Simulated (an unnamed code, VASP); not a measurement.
# Ga2AsN: VASP beside the unnamed code

The input INCAR:

```
ALGO     = Normal         # electronic algorithm
EDIFF    = 1E-6           # SCF threshold, eV
ENCUT    = 600            # plane-wave cutoff, eV
GGA      = PS             # functional
GGA_COMPAT= False        
ISIF     = 2              # what is computed and relaxed
ISMEAR   = 0              # smearing method
LASPH    = True           # aspherical terms in the spheres
LCHARG   = False          # write CHGCAR
LREAL    = False          # projectors in reciprocal space
LWAVE    = False          # write WAVECAR
NBANDS   = 46             # bands
NELM     = 120            # most SCF steps
PREC     = Accurate       # precision mode
SIGMA    = 0.1            # smearing width, eV
```

KPOINTS

```
k-points
0
Gamma
  6 6 6
```

Contents of POSCAR:

```
Ga2AsN
1.0
    0.0000000000      2.5382500000      2.5382500000
    2.5382500000      0.0000000000      2.5382500000
   10.1530000000     10.1530000000      0.0000000000
Ga N As
4 2 2
Direct
    0.0000000000      0.0000000000      0.0000000000
    0.0000000000      0.0000000000      0.2500000000
    0.0000000000      0.0000000000      0.5000000000
    0.0000000000      0.0000000000      0.7500000000
    0.2500000000      0.2500000000      0.0625000000
    0.2500000000      0.2500000000      0.3125000000
    0.2500000000      0.2500000000      0.5625000000
    0.2500000000      0.2500000000      0.8125000000
```

Input for the unnamed code:

```yaml
crystal:
  lattice:
    - [0.0, 2.53825, 2.53825]
    - [2.53825, 0.0, 2.53825]
    - [10.153, 10.153, 0.0]
  atoms:
    - { symbol: Ga, position: [0.0, 0.0, 0.0] }
    - { symbol: Ga, position: [0.0, 0.0, 0.25] }
    - { symbol: Ga, position: [0.0, 0.0, 0.5] }
    - { symbol: Ga, position: [0.0, 0.0, 0.75] }
    - { symbol: "N", position: [0.25, 0.25, 0.0625] }
    - { symbol: "N", position: [0.25, 0.25, 0.3125] }
    - { symbol: As, position: [0.25, 0.25, 0.5625] }
    - { symbol: As, position: [0.25, 0.25, 0.8125] }
basis:
  ecutwfc: 420
kpoints:
  mp_grid: { grid: [6, 6, 6] }
hamiltonian:
  xc: pbesol
  pseudopotentials: { kind: paw, paw: { folder: soft_1 } }
scf:
  occupations: { method: gaussian, width: 0.1 }
output:
  forces: true
  stress: true
  eigenvalues: true
```

Alike in both runs: task single point; functional PBEsol; k mesh 6 × 6 × 6; occupations gaussian, width 0.1 eV; no spin polarisation.

|  | VASP | unnamed code |
| --- | --- | --- |
| version | VASP 6.6.1 | unnamed code |
| potentials or method | VASP PAW PBE potentials, release 64 (Ga_d, N, As), cutoff 600 eV | scalar-relativistic, plane waves, PAW |
| valence electrons in the cell | 72 | 92 |

|  | VASP | unnamed code | unnamed code less VASP |
| --- | --- | --- | --- |
| gap on the k mesh at the Fermi level (eV) | none | none | - |
| pressure (GPa) | 8.5 | 8.3 | -0.19 |
| traceless stress, the component that is largest in VASP (GPa) | -0.50 | -0.50 | +0.003 |
| rms of the force components (eV/Å) | 1.342 | 1.333 | -0.0085 |

VASP's potentials were made for PBE, not for PBEsol, and the unnamed code warns of the same on its side. Atom by atom the forces differ by 0.009 eV/Å (rms over components). A gap of «none» marks a metal or a gap that the smearing closes. With one functional, cell and mesh, what is left measures potentials, basis and numerics. VASP's potentials hold 72 valence electrons a cell and the unnamed code's 92, so a difference there can come from the potentials and not from the codes.

How long it took:

|  | VASP | unnamed code |
| --- | --- | --- |
| wall time | not given | 3.9 s |
| run on | 1 core | 4 threads |
| processor | AMD EPYC 7R13 | Intel Xeon Platinum 8488C (Sapphire Rapids) |
| launch command | `mpirun -np 1 vasp_std > vasp.out` | `dft run input.yaml --threads 4 --pin off --max-ram 12288MiB --backend cpu --events-out ev --progress --plain --runs-dir out` |

Each run was timed once on a shared host, so it is rough. A run may also have computed things that aren't shown. The unnamed code was a development build. These times show the scale of the cost.
